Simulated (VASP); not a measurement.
# Ti2Al3N3 (an interface model) in VASP: a series of runs

The runs below take Ti2Al3N3 (an interface model) through single point, with PBE.

Everything below comes from runs of VASP 6.6.1. Logs are shortened: lines on timing, memory, paths and dates and some standing lists are left out, and cuts for length are marked.

## 1. The cell of the first run

The cell holds layers of an interface, 8 atoms: a = 3.003 Å, b = 3.003 Å, c = 22.518 Å, α = 90.00°, β = 90.00°, γ = 120.00°.

## 2. Single point, PBE

The input, INCAR:

```
SYSTEM = Ti2Al3N3
ALGO     = Normal         ! electronic algorithm
DIPOL    = 0.5 0.5 0.465
EDIFF    = 1E-6           ! SCF threshold, eV
ENCUT    = 520            ! plane-wave cutoff, eV
GGA      = PE             ! functional
GGA_COMPAT= .False.      
IDIPOL   = 3            
ISIF     = 2              ! what is computed and relaxed
ISMEAR   = 1              ! smearing method
LASPH    = .True.         ! aspherical terms in the spheres
LCHARG   = .False.        ! write CHGCAR
LDIPOL   = .True.       
LREAL    = .False.        ! projectors in reciprocal space
LWAVE    = .False.        ! write WAVECAR
NBANDS   = 34             ! bands
NELM     = 120            ! most SCF steps
NELMDL   = -8           
PREC     = Accurate       ! precision mode
SIGMA    = 0.1            ! smearing width, eV
```

The input, KPOINTS:

```
k-points
0
Gamma
  10 10 1
  0 0 0
```

The input, POSCAR:

```
Ti2Al3N3
1.0
    3.0028735719      0.0000000291      0.0000000000
   -1.5014368112      2.6005647831      0.0000000000
    0.0000000000      0.0000000000     22.5181124667
N Ti Al
3 2 3
Direct
    0.3333333333      0.6666666667      0.2664521731
    0.0000000000      0.0000000000      0.3694466039
    0.6666666667      0.3333333333      0.4813044816
    0.6666666667      0.3333333333      0.3006817297
    0.3333333333      0.6666666667      0.4188480065
    0.0000000000      1.0000000000      0.5266483928
    0.6666666667      0.3333333333      0.6291385309
    0.3333333333      0.6666666667      0.7310961753
```

Potentials or basis: VASP PAW PBE potentials, release 64 (N, Ti_sv, Al).

On the command line:

```bash
$ cat potpaw_PBE.64/N/POTCAR potpaw_PBE.64/Ti_sv/POTCAR potpaw_PBE.64/Al/POTCAR > POTCAR
$ mpirun -np 1 vasp_std > vasp.out
```

OUTCAR:

```text
SYSTEM = Ti2Al3N3
   EDIFF = 1E-6
   ENCUT = 520
   GGA = PE
   ISIF = 2
   ISMEAR = 1
   LASPH = .True.
   LREAL = .False.
   NELM = 120
   NELMDL = -8
   PREC = Accurate

 ion  position               nearest neighbor table
   1  0.333  0.667  0.266-   4 1.90   4 1.90   4 1.90
   2  0.000  0.000  0.369-   5 2.06   5 2.06   5 2.06   4 2.32   4 2.32   4 2.32
   3  0.667  0.333  0.481-   6 2.01   6 2.01   6 2.01   5 2.23   5 2.23   5 2.23
   4  0.667  0.333  0.301-   1 1.90   1 1.90   1 1.90   2 2.32   2 2.32   2 2.32
   5  0.333  0.667  0.419-   2 2.06   2 2.06   2 2.06   3 2.23   3 2.23   3 2.23   6 2.98   6 2.98
                             6 2.98
   6  0.000  0.000  0.527-   3 2.01   3 2.01   3 2.01   7 2.89   7 2.89   7 2.89   5 2.98   5 2.98
                             5 2.98
   7  0.667  0.333  0.629-   8 2.88   8 2.88   8 2.88   6 2.89   6 2.89   6 2.89
   8  0.333  0.667  0.731-   7 2.88   7 2.88   7 2.88

  LATTYP: Found a hexagonal cell.
 ALAT       =     3.0028735719
 C/A-ratio  =     7.4988546562

  Lattice vectors:

 A1 = (   3.0028735719,   0.0000000291,   0.0000000000)
 A2 = (  -1.5014368112,   2.6005647831,   0.0000000000)
 A3 = (   0.0000000000,   0.0000000000,  22.5181124667)

Analysis of symmetry for initial positions (statically):
=====================================================================
 Subroutine PRICEL returns:
 Original cell was already a primitive cell.

 Routine SETGRP: Setting up the symmetry group for a
 hexagonal supercell.

 Subroutine GETGRP returns: Found  6 space group operations
 (whereof  6 operations were pure point group operations)
 out of a pool of 24 trial point group operations.

The static configuration has the point symmetry C_3v.

Analysis of symmetry for dynamics (positions and initial velocities):
=====================================================================
 Subroutine PRICEL returns:
 Original cell was already a primitive cell.

 Routine SETGRP: Setting up the symmetry group for a
 hexagonal supercell.

 Subroutine GETGRP returns: Found  6 space group operations
 (whereof  6 operations were pure point group operations)
 out of a pool of 24 trial point group operations.

The dynamic configuration has the point symmetry C_3v.

 Subroutine INISYM returns: Found  6 space group operations
 (whereof  6 operations are pure point group operations),
 and found     1 'primitive' translations

----------------------------------------------------------------------------------------

                                     Primitive cell

  volume of cell :     175.8477

  direct lattice vectors                    reciprocal lattice vectors
     3.002873572  0.000000029  0.000000000     0.333014351  0.192265930  0.000000000
    -1.501436811  2.600564783  0.000000000    -0.000000004  0.384531853  0.000000000
     0.000000000  0.000000000 22.518112467     0.000000000  0.000000000  0.044408696

  length of vectors
     3.002873572  3.002873572 22.518112467     0.384531853  0.384531853  0.044408696

  position of ions in fractional coordinates (direct lattice)
     0.333333333  0.666666667  0.266452173
     0.000000000  0.000000000  0.369446604
     0.666666667  0.333333333  0.481304482
     0.666666667  0.333333333  0.300681730
     0.333333333  0.666666667  0.418848006
     0.000000000  0.000000000  0.526648393
     0.666666667  0.333333333  0.629138531
     0.333333333  0.666666667  0.731096175

  ion indices of the primitive-cell ions
   primitive index   ion index
                 1           1
                 2           2
                 3           3
                 4           4
                 5           5
                 6           6
                 7           7
                 8           8

----------------------------------------------------------------------------------------

 KPOINTS: k-points

Automatic generation of k-mesh.
 Grid dimensions read from file:
 generate k-points for:   10   10    1

 Generating k-lattice:

  Cartesian coordinates                     Fractional coordinates (reciprocal lattice)
     0.033301435  0.019226593  0.000000000     0.100000000  0.000000000  0.000000000
    -0.000000000  0.038453185  0.000000000     0.000000000  0.100000000  0.000000000
     0.000000000  0.000000000  0.044408696     0.000000000  0.000000000  1.000000000

  Length of vectors
     0.038453185  0.038453185  0.044408696

  Shift w.r.t. Gamma in fractional coordinates (k-lattice)
     0.000000000  0.000000000  0.000000000

 Subroutine IBZKPT returns following result:
 ===========================================

 Found     14 irreducible k-points:

 Following reciprocal coordinates:
            Coordinates               Weight
  0.000000  0.000000  0.000000      1.000000
  0.100000  0.000000  0.000000      6.000000
  0.200000  0.000000  0.000000      6.000000
  0.300000  0.000000  0.000000      6.000000
  0.400000 -0.000000  0.000000      6.000000
  0.500000  0.000000  0.000000      3.000000
  0.100000  0.100000  0.000000      6.000000
  0.200000  0.100000  0.000000     12.000000
  0.300000  0.100000  0.000000     12.000000
  0.400000  0.100000  0.000000     12.000000
  0.200000  0.200000  0.000000      6.000000
  0.300000  0.200000  0.000000     12.000000
  0.400000  0.200000  0.000000      6.000000
  0.300000  0.300000  0.000000      6.000000
   k-points           NKPTS =     14   k-points in BZ     NKDIM =     14   number of bands    NBANDS=     34
   number of dos      NEDOS =    301   number of ions     NIONS =      8
   total plane-waves  NPLWV =  96768
   dimension x,y,z NGX =    24 NGY =   24 NGZ =  168
   dimension x,y,z NGXF=    48 NGYF=   48 NGZF=  336
   ions per type =               3   2   3
   NGX,Y,Z   is equivalent  to a cutoff of  13.29, 13.29, 12.40 a.u.
   NGXF,Y,Z  is equivalent  to a cutoff of  26.57, 26.57, 24.81 a.u.
 SYSTEM =  Ti2Al3N3
   PREC   = accura    normal or accurate (medium, high low for compatibility)
   ISTART =      0    job   : 0-new  1-cont  2-samecut
   ICHARG =      2    charge: 1-file 2-atom 10-const
   ISPIN  =      1    spin polarized calculation?
   LNONCOLLINEAR =      F non collinear calculations
   LSORBIT =      F    spin-orbit coupling
   LASPH  =      T    aspherical Exc in radial PAW
   ENCUT  =  520.0 eV  38.22 Ry    6.18 a.u.   5.58  5.58 41.87*2*pi/ulx,y,z
   NELM   =    120;   NELMIN=  2; NELMDL= -8     # of ELM steps
   EDIFF  = 0.1E-05   stopping-criterion for ELM
   LREAL  =      F    real-space projection
[... 7 lines left out ...]
   TEBEG  =    0.0;   TEEND  =   0.0 temperature during run
   PSTRESS=    0.0 pullay stress
   NELECT =      48.0000    total number of electrons
   NUPDOWN=      -1.0000    fix difference up-down
   EMIN   =  10.00;   EMAX   =-10.00  energy-range for DOS
   EFERMI =   0.00;   METHOD = LEGACY
   ISMEAR =     1;   SIGMA  =   0.10  broadening in eV -4-tet -1-fermi 0-gaus
   EFERMI_NEDOS =   21; number of points for ismear=-14 and -15
   IALGO  =     38    algorithm
   IMIX   =      4    mixing-type and parameters
     AMIX     =   0.40;   BMIX     =  1.00
     AMIX_MAG =   1.60;   BMIX_MAG =  1.00
  volume/ion in A,a.u.               =      21.98       148.33
  Fermi-wavevector in a.u.,A,eV,Ry     =   1.061964  2.006820 15.344200  1.127767
  Thomas-Fermi vector in A             =   2.197398
   LORBIT       =      0    0 simple, 1 ext, 2 COOP (PROOUT), +10 PAW based schemes
   GGA     = PE    functional components
   LHFCALC =     F    Hartree Fock is set to
   AEXX    =    0.0000 exact exchange contribution
   IVDW    =     0    specifies the selected vdW correction
   LEPSILON=     F    determine dielectric tensor
   LRPA    =     F    only Hartree local field effects (RPA)
 non-spin polarized calculation
 Methfessel and Paxton  Order N= 1 SIGMA  =   0.10
  energy-cutoff  :      520.00
  volume of cell :      175.85
 maximum number of plane-waves:      4811
 NGX is ok and might be reduce to    24
   NGX = 11   NGY = 11   NGZ = 83

 dipolmoment           0.000000      0.000000      0.078123 electrons x Angstroem

 number of electron      48.0000008 magnetization

 dipolmoment           0.000000      0.000000     -0.114234 electrons x Angstroem

 Free energy of the ion-electron system (eV)
  ---------------------------------------------------
  ext. energy  EPLUGINS =         0.00000000
  ---------------------------------------------------
  free energy    TOTEN  =       -58.17099737 eV

  energy without entropy =      -58.17007201  energy(sigma->0) =      -58.17068891

 E-fermi :   2.4446     XC(G=0):  -6.9487

 val. band max:        2.4122615559   @ k =   0.3000   0.1000   0.0000
 cond. band min:       2.4697023991   @ k =   0.4000  -0.0000   0.0000
 fundamental gap:      0.0574408433
 Fermi energy:         2.4446128522

 k-point     1 :       0.0000    0.0000    0.0000
  band No.  band energies     occupation
      1     -55.5239      2.00000
      2     -54.6450      2.00000
      3     -31.8307      2.00000
      4     -31.5884      2.00000
      5     -31.5884      2.00000
      6     -30.9549      2.00000
[... 26 lines left out ...]
     33       5.8751      0.00000
     34       6.9921      0.00000

 k-point     2 :       0.1000    0.0000    0.0000
  band No.  band energies     occupation
      1     -55.5180      2.00000
      2     -54.6387      2.00000
      3     -31.8205      2.00000
      4     -31.6337      2.00000
      5     -31.5980      2.00000
      6     -30.9478      2.00000
[... 26 lines left out ...]
     33       6.4090      0.00000
     34       7.3769      0.00000

 k-point     3 :       0.2000    0.0000    0.0000
  band No.  band energies     occupation
      1     -55.5025      2.00000
      2     -54.6220      2.00000
      3     -31.7961      2.00000
      4     -31.7483      2.00000
      5     -31.6231      2.00000
      6     -30.9350      2.00000
[... 26 lines left out ...]
     33       6.3278      0.00000
     34       7.0482      0.00000

 k-point     4 :       0.3000    0.0000    0.0000
  band No.  band energies     occupation
      1     -55.4833      2.00000
      2     -54.6012      2.00000
      3     -31.8950      2.00000
      4     -31.7579      2.00000
      5     -31.6540      2.00000
      6     -31.0364      2.00000
[... 26 lines left out ...]
     33       5.9919      0.00000
     34       6.2809      0.00000

 k-point     5 :       0.4000   -0.0000    0.0000
  band No.  band energies     occupation
      1     -55.4677      2.00000
      2     -54.5844      2.00000
      3     -32.0069      2.00000
      4     -31.7319      2.00000
      5     -31.6788      2.00000
      6     -31.1598      2.00000
[... 251 lines left out ...]
 k-point    12 :       0.3000    0.2000    0.0000
  band No.  band energies     occupation
      1     -55.4618      2.00000
      2     -54.5780      2.00000
      3     -31.9733      2.00000
      4     -31.7681      2.00000
      5     -31.7211      2.00000
      6     -31.1266      2.00000
[... 26 lines left out ...]
     33       5.3985      0.00000
     34       5.8041      0.00000

 k-point    13 :       0.4000    0.2000    0.0000
  band No.  band energies     occupation
      1     -55.4570      2.00000
      2     -54.5728      2.00000
      3     -31.9929      2.00000
      4     -31.7905      2.00000
      5     -31.7134      2.00000
      6     -31.1494      2.00000
[... 26 lines left out ...]
     33       4.8644      0.00000
     34       5.3335      0.00000

 k-point    14 :       0.3000    0.3000    0.0000
  band No.  band energies     occupation
      1     -55.4551      2.00000
      2     -54.5708      2.00000
      3     -31.9474      2.00000
      4     -31.8533      2.00000
      5     -31.7102      2.00000
      6     -31.1080      2.00000
[... 26 lines left out ...]
     33       5.4529      0.00000
     34       5.5075      0.00000

------------------------ aborting loop because EDIFF is reached ----------------------------------------

 vacuum level on the upper side and lower side of the slab       (xc-potential included)        -1.750         0.957

  FORCE on cell =-STRESS in cart. coord.  units (eV):
  Direction    XX          YY          ZZ          XY          YZ          ZX
  --------------------------------------------------------------------------------------
  -------------------------------------------------------------------------------------
  Total       -1.6797290     -1.6797290      0.1897674      0.0000000      0.0000000      0.0000000
  in kB      -15.3042866    -15.3042866      1.7290024      0.0000000      0.0000000      0.0000000
  external PRESSURE =      -9.6265236 kB  Pullay stress =       0.0000000 kB

 VOLUME and BASIS-vectors are now :
 -----------------------------------------------------------------------------
  energy-cutoff  :      520.00
  volume of cell :      175.85
      direct lattice vectors                 reciprocal lattice vectors
     3.002873572  0.000000029  0.000000000     0.333014351  0.192265930  0.000000000
    -1.501436811  2.600564783  0.000000000    -0.000000004  0.384531853  0.000000000
     0.000000000  0.000000000 22.518112467     0.000000000  0.000000000  0.044408696

 POSITION                                       TOTAL-FORCE (eV/Angst)
 -----------------------------------------------------------------------------------
     -0.00000      1.73371      6.00000        -0.000000      0.000000     -0.045000
      0.00000      0.00000      8.31924        -0.000000      0.000000     -0.049695
      1.50144      0.86685     10.83807        -0.000000      0.000000      0.084233
      1.50144      0.86685      6.77079         0.000000     -0.000000      0.035576
     -0.00000      1.73371      9.43167        -0.000000     -0.000000     -0.017406
      0.00000      0.00000     11.85913        -0.000000     -0.000000     -0.022224
      1.50144      0.86685     14.16701        -0.000000      0.000000      0.012767
     -0.00000      1.73371     16.46291        -0.000000      0.000000      0.001748
 -----------------------------------------------------------------------------------
    total drift:                               -0.000001      0.000000     -0.000402

  FREE ENERGIE OF THE ION-ELECTRON SYSTEM (eV)
  ---------------------------------------------------
  free  energy   TOTEN  =       -58.1709973662 eV

  energy  without entropy=      -58.1700720064  energy(sigma->0) =      -58.17068891

 vacuum level on the upper side and lower side of the slab         5.928         8.694
```

Wall time 2.8 min (1 thread of Intel Xeon (Emerald Rapids), shared host); peak memory 0.33 GiB.

Results:

| Property | Result |
| --- | --- |
| Free energy | -58.1710 eV |
| Largest force | 0.084 eV/Å |
| Band gap on the k mesh | zero (bands 24 and 25 overlap by 0.82 eV) |

Forces on the atoms (eV/Å):
```
N    0.000  0.000 -0.045
N    0.000  0.000 -0.050
N    0.000  0.000  0.084
Ti   0.000  0.000  0.036
Ti   0.000  0.000 -0.017
Al   0.000  0.000 -0.022
Al   0.000  0.000  0.013
Al   0.000  0.000  0.002
```

## 3. Single point, PBE

The input, INCAR:

```
SYSTEM = Ti2Al3N3
  PREC = Accurate
  ENCUT = 520
  EDIFF = 1E-6
  ISMEAR = 1
  SIGMA = 0.1
  LREAL = .False.
  LASPH = .True.
  NELM = 120
  ALGO = Normal
  ISIF = 2
  LWAVE = .False.
  LCHARG = .False.
  LDIPOL = .True.
  IDIPOL = 3
  DIPOL = 0.5 0.5 0.465
  GGA = PE
  NBANDS = 34
  GGA_COMPAT = .False.
  NELMDL = -8
```

The input, KPOINTS:

```
regular mesh
0
Gamma
  15 15 1
  0 0 0
```

The input, POSCAR:

```
Ti2Al3N3
1.0
    3.0028735719      0.0000000291      0.0000000000
   -1.5014368112      2.6005647831      0.0000000000
    0.0000000000      0.0000000000     22.5181124667
N Ti Al
3 2 3
Direct
    0.3333333333      0.6666666667      0.2664521731
    0.0000000000      0.0000000000      0.3694466854
    0.6666666667      0.3333333333      0.4809604320
    0.6666666667      0.3333333333      0.3007116889
    0.3333333333      0.6666666667      0.4188835776
    0.0000000000      1.0000000000      0.5271798298
    0.6666666667      0.3333333333      0.6275283660
    0.3333333333      0.6666666667      0.7274950369
```

Potentials or basis: VASP PAW PBE potentials, release 64 (N, Ti_sv, Al).

On the command line:

```bash
$ cat potpaw_PBE.64/N/POTCAR potpaw_PBE.64/Ti_sv/POTCAR potpaw_PBE.64/Al/POTCAR > POTCAR
$ mpirun -np 1 vasp_std > vasp.out
```

Run time: 4.3 min. Hardware: 1 thread of Intel Xeon (Emerald Rapids), shared host; peak memory 0.39 GiB.

It converged, with:

- Free energy: -58.1999 eV
- Largest force: 0.049 eV/Å
- Band gap on the k mesh: zero (bands 24 and 25 overlap by 0.82 eV)

Forces on the atoms (eV/Å):
```
N    0.000  0.000 -0.043
N    0.000  0.000 -0.033
N    0.000  0.000  0.009
Ti   0.000  0.000  0.049
Ti   0.000  0.000  0.026
Al   0.000  0.000 -0.012
Al   0.000  0.000  0.007
Al   0.000  0.000 -0.004
```

Levels at points of the mesh, in eV from the Fermi level:
```
           k point  band 21  band 22  band 23  band 24  band 25  band 26  band 27  band 28
(0.00, 0.00, 0.00)    -2.35    -2.12    -2.12     0.37     0.37     0.90     1.16     1.72
```

The gap in the log of VASP goes by the Fermi energy; the results here count the filled bands.